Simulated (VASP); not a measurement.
Crystal: CuO.

```xyz
4
Lattice="2.3574 -1.7226 0.0000 2.3574 1.7226 0.0000 -0.8557 0.0000 5.0914" Properties=species:S:1:pos:R:3 pbc="T T T"
Cu    0.7509   -0.8613    2.5457
Cu    1.1787    0.8613    0.0000
O     1.7156    0.2811    3.8185
O     2.1434   -0.2811    1.2728
```

Base run:

```yaml
Program: VASP 6.6.1
Functional: revPBE
Potentials_or_basis: VASP PAW PBE potentials, release 64 (Cu_sv_GW, O)
Cutoff: 820 eV
k_mesh: 10 × 10 × 5
Occupations: fermi-dirac, width 0.05 eV
Spin: no spin polarisation
```

Its results: band gap on the k mesh zero (bands 25 and 26 overlap by 0.59 eV); pressure 5.3 GPa; largest force 0.267 eV/Å.

**Question.** The run is repeated on the same cell with these changes: functional from revPBE to LDA; potentials or basis from VASP PAW PBE potentials, release 64 (Cu_sv_GW, O) to VASP PAW LDA potentials, release 64 (Cu_sv_GW, O). What comes out?

**Answer.** Band gap on the k mesh zero (bands 25 and 26 overlap by 0.60 eV); pressure -12.9 GPa; largest force 0.503 eV/Å.

Caveats: semilocal functionals often make such compounds metallic where correlation or magnetic order opens a gap, which also shifts bond lengths; the cell stands under pressure (at least some runs); the PAW data sets were made with another functional, which shifts forces and pressure a little (at least some runs); the stress differs along the axes, from -16 to -9 GPa (at least some runs).

Wall-clock times with 4 atoms in the input: revPBE single point, 6.2 min on one MPI rank of Intel Xeon Platinum 8259CL (Skylake/Cascade Lake); LDA single point, 7.4 min on one MPI rank of Intel Xeon Platinum 8375C (Ice Lake). Launch command: `mpirun -np 1 vasp_std > vasp.out`. This isn't a like-for-like benchmark. The hosts were shared with other jobs.
